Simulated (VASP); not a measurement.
# BiTe (R-3m) in VASP: single point with revPBE+D3(BJ)

Aim: the single point of BiTe with revPBE+D3(BJ).

Everything below comes from runs of VASP 6.6.1. Logs are shortened: lines on timing, memory, paths and dates and some standing lists are left out, and cuts for length are marked.

### Step 1. The cell of the first run

It takes space group R-3m (No. 166, trigonal). The conventional cell has a = 4.798 Å, b = 4.798 Å, c = 9.777 Å, α = 90.00°, β = 90.00°, γ = 120.00°. Bi (site symmetry -3m) has 6 Te at 3.21 Å and 6 Bi at 4.28 Å within 4.3 Å. Within 4.3 Å of Te (site symmetry -3m) lie 6 Bi at 3.21 Å and 6 Te at 4.28 Å.

### Step 2. Single point, revPBE+D3(BJ)

INCAR reads:

```
SYSTEM = BiTe
ALGO = Normal
EDIFF = 1E-6
ENCUT = 500
GGA = RE
GGA_COMPAT = .FALSE.
ISIF = 2
ISMEAR = 0
IVDW = 12
LASPH = .TRUE.
LCHARG = .FALSE.
LREAL = .FALSE.
LWAVE = .FALSE.
NBANDS = 18
NELM = 120
PREC = Accurate
SIGMA = 0.15
```

KPOINTS reads:

```
k-points
0
G
  18 18 18
  0 0 0
```

POSCAR reads:

```
BiTe
1.0
    2.3992465521      1.3852056427      3.2590128528
   -2.3992465521      1.3852056427      3.2590128528
    0.0000000000     -2.7704112854      3.2590128528
Bi Te
1 1
Direct
    0.5000000000      0.5000000000      0.5000000000
    0.0000000000      0.0000000000      0.0000000000
```

Potentials or basis: VASP PAW PBE potentials, release 64 (Bi_d, Te).

On the command line:

```
> cat potpaw_PBE.64/Bi_d/POTCAR potpaw_PBE.64/Te/POTCAR > POTCAR
> mpirun -np 1 vasp_std > vasp.out
```

OUTCAR:

```text
SYSTEM = BiTe
   EDIFF = 1E-6
   ENCUT = 500
   GGA = RE
   ISIF = 2
   ISMEAR = 0
   IVDW = 12
   LASPH = .TRUE.
   LREAL = .FALSE.
   NELM = 120
   PREC = Accurate
 IVDW          = 12

 ion  position               nearest neighbor table
   1  0.500  0.500  0.500-   2 3.21   2 3.21   2 3.21   2 3.21   2 3.21   2 3.21
   2  0.000  0.000  0.000-   1 3.21   1 3.21   1 3.21   1 3.21   1 3.21   1 3.21

  LATTYP: Found a trigonal (rhomboedric) cell.
 ALAT       =     4.2774225259
 COS(alpha) =     0.3707612640

  Lattice vectors:

 A1 = (   2.3992465521,   1.3852056427,   3.2590128528)
 A2 = (  -2.3992465521,   1.3852056427,   3.2590128528)
 A3 = (   0.0000000000,  -2.7704112854,   3.2590128528)

Analysis of symmetry for initial positions (statically):
=====================================================================
 Subroutine PRICEL returns:
 Original cell was already a primitive cell.

 Routine SETGRP: Setting up the symmetry group for a
 trigonal (rhombohedral) supercell.

 Subroutine GETGRP returns: Found 12 space group operations
 (whereof 12 operations were pure point group operations)
 out of a pool of 12 trial point group operations.

The static configuration has the point symmetry D_3d.

Analysis of symmetry for dynamics (positions and initial velocities):
=====================================================================
 Subroutine PRICEL returns:
 Original cell was already a primitive cell.

 Routine SETGRP: Setting up the symmetry group for a
 trigonal (rhombohedral) supercell.

 Subroutine GETGRP returns: Found 12 space group operations
 (whereof 12 operations were pure point group operations)
 out of a pool of 12 trial point group operations.

The dynamic configuration has the point symmetry D_3d.

 Subroutine INISYM returns: Found 12 space group operations
 (whereof 12 operations are pure point group operations),
 and found     1 'primitive' translations

----------------------------------------------------------------------------------------

                                     Primitive cell

  volume of cell :      64.9870

  direct lattice vectors                    reciprocal lattice vectors
     2.399246552  1.385205643  3.259012853     0.208398757  0.120319079  0.102280460
    -2.399246552  1.385205643  3.259012853    -0.208398757  0.120319079  0.102280460
     0.000000000 -2.770411285  3.259012853     0.000000000 -0.240638157  0.102280460

  length of vectors
     4.277422526  4.277422526  4.277422526     0.261472781  0.261472781  0.261472781

  position of ions in fractional coordinates (direct lattice)
     0.500000000  0.500000000  0.500000000
     0.000000000  0.000000000  0.000000000

  ion indices of the primitive-cell ions
   primitive index   ion index
                 1           1
                 2           2

----------------------------------------------------------------------------------------

 KPOINTS: k-points

Automatic generation of k-mesh.
 Grid dimensions read from file:
 generate k-points for:   18   18   18

 Generating k-lattice:

  Cartesian coordinates                     Fractional coordinates (reciprocal lattice)
     0.011577709  0.006684393  0.005682248     0.055555556  0.000000000  0.000000000
    -0.011577709  0.006684393  0.005682248     0.000000000  0.055555556  0.000000000
     0.000000000 -0.013368787  0.005682248     0.000000000  0.000000000  0.055555556

  Length of vectors
     0.014526266  0.014526266  0.014526266

  Shift w.r.t. Gamma in fractional coordinates (k-lattice)
     0.000000000  0.000000000  0.000000000

 Subroutine IBZKPT returns following result:
 ===========================================

 Found    580 irreducible k-points:

 Following reciprocal coordinates:
            Coordinates               Weight
  0.000000  0.000000  0.000000      1.000000
  0.055556 -0.000000  0.000000      6.000000
  0.111111 -0.000000  0.000000      6.000000
  0.166667 -0.000000  0.000000      6.000000
  0.222222 -0.000000  0.000000      6.000000
  0.277778  0.000000  0.000000      6.000000
[... 16 lines left out ...]
 -0.277778  0.055556 -0.000000     12.000000
 -0.222222  0.055556  0.000000     12.000000
 [... further k-points ...]
   k-points           NKPTS =    580   k-points in BZ     NKDIM =    580   number of bands    NBANDS=     18
   number of dos      NEDOS =    301   number of ions     NIONS =      2
   total plane-waves  NPLWV =  32768
   dimension x,y,z NGX =    32 NGY =   32 NGZ =   32
   dimension x,y,z NGXF=    64 NGYF=   64 NGZF=   64
   ions per type =               1   1
   NGX,Y,Z   is equivalent  to a cutoff of  12.44, 12.44, 12.44 a.u.
   NGXF,Y,Z  is equivalent  to a cutoff of  24.87, 24.87, 24.87 a.u.
 SYSTEM =  BiTe
   PREC   = accura    normal or accurate (medium, high low for compatibility)
   ISTART =      0    job   : 0-new  1-cont  2-samecut
   ICHARG =      2    charge: 1-file 2-atom 10-const
   ISPIN  =      1    spin polarized calculation?
   LNONCOLLINEAR =      F non collinear calculations
   LSORBIT =      F    spin-orbit coupling
   LASPH  =      T    aspherical Exc in radial PAW
   ENCUT  =  500.0 eV  36.75 Ry    6.06 a.u.   7.80  7.80  7.80*2*pi/ulx,y,z
   NELM   =    120;   NELMIN=  2; NELMDL= -5     # of ELM steps
   EDIFF  = 0.1E-05   stopping-criterion for ELM
   LREAL  =      F    real-space projection
   EDIFFG = 0.1E-04   stopping-criterion for IOM
   NSW    =      0    number of steps for IOM
   IBRION =     -1    ionic relax: 0-MD 1-quasi-New 2-CG
   NFREE  =      0    steps in history (QN), initial steepest desc. (CG)
   ISIF   =      2    stress and relaxation
   ISYM   =      2    0-nonsym 1-usesym 2-fastsym
   POTIM  = 0.5000    time-step for ionic-motion
   TEBEG  =    0.0;   TEEND  =   0.0 temperature during run
   PSTRESS=    0.0 pullay stress
   NELECT =      21.0000    total number of electrons
   NUPDOWN=      -1.0000    fix difference up-down
   EMIN   =  10.00;   EMAX   =-10.00  energy-range for DOS
   EFERMI =   0.00;   METHOD = LEGACY
   ISMEAR =     0;   SIGMA  =   0.15  broadening in eV -4-tet -1-fermi 0-gaus
   EFERMI_NEDOS =   21; number of points for ismear=-14 and -15
   IALGO  =     38    algorithm
   IMIX   =      4    mixing-type and parameters
     AMIX     =   0.40;   BMIX     =  1.00
     AMIX_MAG =   1.60;   BMIX_MAG =  1.00
  volume/ion in A,a.u.               =      32.49       219.28
  Fermi-wavevector in a.u.,A,eV,Ry     =   1.123412  2.122941 17.171298  1.262055
  Thomas-Fermi vector in A             =   2.260078
   LORBIT       =      0    0 simple, 1 ext, 2 COOP (PROOUT), +10 PAW based schemes
   GGA     = RE    functional components
   LHFCALC =     F    Hartree Fock is set to
   AEXX    =    0.0000 exact exchange contribution
   IVDW    =    12    specifies the selected vdW correction
   LEPSILON=     F    determine dielectric tensor
   LRPA    =     F    only Hartree local field effects (RPA)
 non-spin polarized calculation
 Gauss-broadening in eV      SIGMA  =   0.15
  energy-cutoff  :      500.00
  volume of cell :       64.99
 maximum number of plane-waves:      1668
   NGX = 15   NGY = 15   NGZ = 15

 number of electron      21.0000007 magnetization

 Free energy of the ion-electron system (eV)
  ---------------------------------------------------
  ext. energy  EPLUGINS =         0.00000000
  ---------------------------------------------------
  free energy    TOTEN  =        -6.51311930 eV

  energy without entropy =       -6.49944888  energy(sigma->0) =       -6.50628409

 E-fermi :   7.2089     XC(G=0):  -9.5789

 val. band max:        7.2080078883   @ k =  -0.2222   0.3889   0.1111
 cond. band min:       7.2105604074   @ k =  -0.2222   0.2222   0.0556
 fundamental gap:      0.0025525191
 Fermi energy:         7.2089019029

 k-point     1 :       0.0000    0.0000    0.0000
  band No.  band energies     occupation
      1     -16.0904      2.00000
      2     -16.0904      2.00000
      3     -16.0791      2.00000
      4     -16.0791      2.00000
      5     -16.0638      2.00000
      6      -6.5236      2.00000
[... 10 lines left out ...]
     17      13.9956      0.00000
     18      14.1256      0.00000

 k-point     2 :       0.0556   -0.0000    0.0000
  band No.  band energies     occupation
      1     -16.0903      2.00000
      2     -16.0903      2.00000
      3     -16.0793      2.00000
      4     -16.0789      2.00000
      5     -16.0638      2.00000
      6      -6.4961      2.00000
[... 10 lines left out ...]
     17      13.9301      0.00000
     18      14.2509      0.00000

 k-point     3 :       0.1111   -0.0000    0.0000
  band No.  band energies     occupation
      1     -16.0901      2.00000
      2     -16.0900      2.00000
      3     -16.0799      2.00000
      4     -16.0782      2.00000
      5     -16.0636      2.00000
      6      -6.4135      2.00000
[... 10 lines left out ...]
     17      14.3661      0.00000
     18      14.6304      0.00000

 k-point     4 :       0.1667   -0.0000    0.0000
  band No.  band energies     occupation
      1     -16.0899      2.00000
      2     -16.0896      2.00000
      3     -16.0809      2.00000
      4     -16.0772      2.00000
      5     -16.0632      2.00000
      6      -6.2766      2.00000
[... 375 lines left out ...]
      4     -16.0741      2.00000
      5     -16.0604      2.00000
      6      -5.4351      2.00000
[... 10 lines left out ...]
     17      15.8336      0.00000
     18      16.6678      0.00000

 k-point    23 :      -0.2778    0.0556   -0.0000
  band No.  band energies     occupation
      1     -16.0901      2.00000
      2     -16.0884      2.00000
      3     -16.0829      2.00000
      4     -16.0751      2.00000
      5     -16.0615      2.00000
      6      -5.7405      2.00000
[... 10 lines left out ...]
     17      15.9583      0.00000
     18      16.5742      0.00000

 k-point    24 :      -0.2222    0.0556    0.0000
  band No.  band energies     occupation
      1     -16.0901      2.00000
      2     -16.0887      2.00000
      3     -16.0819      2.00000
      4     -16.0763      2.00000
      5     -16.0624      2.00000
      6      -5.9972      2.00000
[... 10 lines left out ...]
     17      15.5556      0.00000
     18      16.1617      0.00000

 [... further k-points ...]

------------------------ aborting loop because EDIFF is reached ----------------------------------------

 Edisp (eV)   -1.75440

 E8    (eV) :    -1.2774

  FORCE on cell =-STRESS in cart. coord.  units (eV):
  Direction    XX          YY          ZZ          XY          YZ          ZX
  --------------------------------------------------------------------------------------
  -------------------------------------------------------------------------------------
  Total      -0.61326    -0.61326    -0.77796    -0.00000    -0.00000     0.00000
  in kB     -15.11923   -15.11923   -19.17975    -0.00000    -0.00000     0.00000
  external pressure =      -16.47 kB  Pullay stress =        0.00 kB

 VOLUME and BASIS-vectors are now :
 -----------------------------------------------------------------------------
  energy-cutoff  :      500.00
  volume of cell :       64.99
      direct lattice vectors                 reciprocal lattice vectors
     2.399246552  1.385205643  3.259012853     0.208398757  0.120319079  0.102280460
    -2.399246552  1.385205643  3.259012853    -0.208398757  0.120319079  0.102280460
     0.000000000 -2.770411285  3.259012853     0.000000000 -0.240638157  0.102280460

 POSITION                                       TOTAL-FORCE (eV/Angst)
 -----------------------------------------------------------------------------------
      0.00000      0.00000      4.88852         0.000000     -0.000000      0.000000
      0.00000      0.00000      0.00000         0.000000      0.000000     -0.000000
 -----------------------------------------------------------------------------------
    total drift:                               -0.000000      0.000000     -0.000000

  FREE ENERGIE OF THE ION-ELECTRON SYSTEM (eV)
  ---------------------------------------------------
  free  energy   TOTEN  =        -8.2675159557 eV

  energy  without entropy=       -8.2538455323  energy(sigma->0) =       -8.26068074
```

Run time: 6.8 min. Hardware: 1 thread of Oxide Virtual Turin-like, shared host; peak memory 0.66 GiB.

Results:

```yaml
Free_energy: -8.2675 eV
Pressure: -1.6 GPa
Band_gap_on_the_k_mesh: zero (an odd number of electrons rules out a gap without spin polarisation)
Dispersion_energy_per_atom: -0.877 eV
```

Caveat: three body term missing; the PAW data sets were made with another functional, which shifts forces and pressure a little; spin-orbit coupling is left out, which moves the levels of the heavy elements; an odd number of electrons without spin polarisation forces a metal; a magnetic or distorted state may lie lower.
